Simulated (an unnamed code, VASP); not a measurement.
GaP: VASP beside the unnamed code

Contents of INCAR:

```
PREC = Accurate ; ENCUT = 400
EDIFF = 1E-6 ; ISMEAR = 0
SIGMA = 0.05 ; LREAL = False
LASPH = True ; NELM = 120
ALGO = Normal ; ISIF = 2
LWAVE = False ; LCHARG = False
LDIPOL = True ; IDIPOL = 3
DIPOL = 0.5 0.5 0.392 ; GGA = PE
IVDW = 12 ; NBANDS = 26
GGA_COMPAT = False ; NELMDL = -8
```

Contents of KPOINTS:

```
Automatic mesh
0
Gamma
  9 9 1
```

The input POSCAR:

```
GaP
1.0
    3.8810979877      0.0000000000      0.0000000000
   -1.9405489939      3.3611294519      0.0000000000
    0.0000000000      0.0000000000     18.2908083458
Ga P
2 2
Direct
    0.3333333333      0.6666666667      0.2676428554
    1.0000000000      0.0000000000      0.5385660469
    0.6666666667      0.3333333333      0.2460252119
    0.6666666667      0.3333333333      0.5169484035
```

Input for the unnamed code:

```yaml
crystal:
  lattice:
    - [3.8810979877, 0.0, 0.0]
    - [-1.9405489939, 3.3611294519, 0.0]
    - [0.0, 0.0, 18.2908083458]
  atoms:
    - { symbol: Ga, position: [0.3333333333, 0.6666666667, 0.2676428554] }
    - { symbol: P, position: [0.6666666667, 0.3333333333, 0.2460252119] }
    - { symbol: Ga, position: [1.0, 0.0, 0.5385660469] }
    - { symbol: P, position: [0.6666666667, 0.3333333333, 0.5169484035] }
basis:
  ecutwfc: 420
kpoints:
  mp_grid: { grid: [9, 9, 1] }
hamiltonian:
  xc: pbe
  dispersion: d3bj
scf:
  occupations: { method: gaussian, width: 0.05 }
output:
  forces: true
  eigenvalues: true
efield:
  axis: 3
  dipole_correction: true
  ramp_width: 0.04
```

Alike in both runs: task single point; functional PBE; dispersion D3(BJ); k mesh 9 × 9 × 1; occupations gaussian, width 0.05 eV; no spin polarisation.

```csv
,VASP,unnamed code
version,VASP 6.6.1,unnamed code
potentials or method,"VASP PAW PBE potentials, release 64 (Ga_d, P), cutoff 400 eV","scalar-relativistic, plane waves, PAW"
valence electrons in the cell,36,36
```

|  | VASP | unnamed code | unnamed code less VASP |
| --- | --- | --- | --- |
| gap on the k mesh at the Fermi level (eV) | 0.98 | 0.96 | -0.016 |
| least direct gap on the mesh (eV) | 1.40 | 1.39 | -0.009 |
| rms of the force components (eV/Å) | 0.020 | 0.020 | -0.0009 |

Time and hardware:

- unnamed code: 6 s of wall time on 1 thread of an Arm Neoverse V2, started by `dft run input.yaml --threads 1 --pin off --max-ram 3072MiB --backend cpu --events-out ev --progress --plain --runs-dir out`.

Each time is that of a single run on a shared host, so it is rough. A time includes anything else that the run computed. The unnamed code was a development build.
